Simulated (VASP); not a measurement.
**Mg5C: single point with PBE**

System: Mg5C, a slab with vacuum.

```
Mg C
1.0
     3.21007    0.00000    0.00000
    -1.60503    2.78000    0.00000
     0.00000    0.00000   25.81409
Mg C
5 1
Direct
  0.66667 0.33333 0.15495
  0.33333 0.66667 0.25447
  0.66667 0.33333 0.35406
  0.33333 0.66667 0.45365
  0.66667 0.33333 0.55451
  0.66667 0.50000 0.63462
```

- Program: VASP 6.6.1
- Task: single point
- Functional: PBE
- Potentials or basis: VASP PAW PBE potentials, release 64 (Mg, C)
- Cutoff: 520 eV
- k mesh: 9 × 9 × 1
- Occupations: gaussian, width 0.1 eV
- Spin: no spin polarisation
- Dipole correction: yes
- Further INCAR settings: ALGO = Normal; EDIFF = 1e-06; NBANDS = 16; NELMDL = -8

The largest force is 0.487 eV/Å and the band gap on the k mesh is zero (bands 7 and 8 overlap by 0.16 eV).

Forces on the atoms (eV/Å):
```
Mg  -0.004  0.000 -0.040
Mg  -0.003  0.001  0.097
Mg   0.000 -0.008 -0.046
Mg   0.013 -0.004  0.003
Mg   0.236 -0.411 -0.019
C   -0.243  0.422  0.005
```

Levels at points of the mesh, in eV from the Fermi level:
```
           k point  band 4  band 5  band 6  band 7  band 8  band 9  band 10  band 11
(0.00, 0.00, 0.00)   -5.05   -3.76   -2.22   -1.06    0.53    2.07     2.15     2.25
```

Wall time 4.9 min on 1 thread of Intel Xeon 8481C (shared host), peak memory 0.38 GiB.
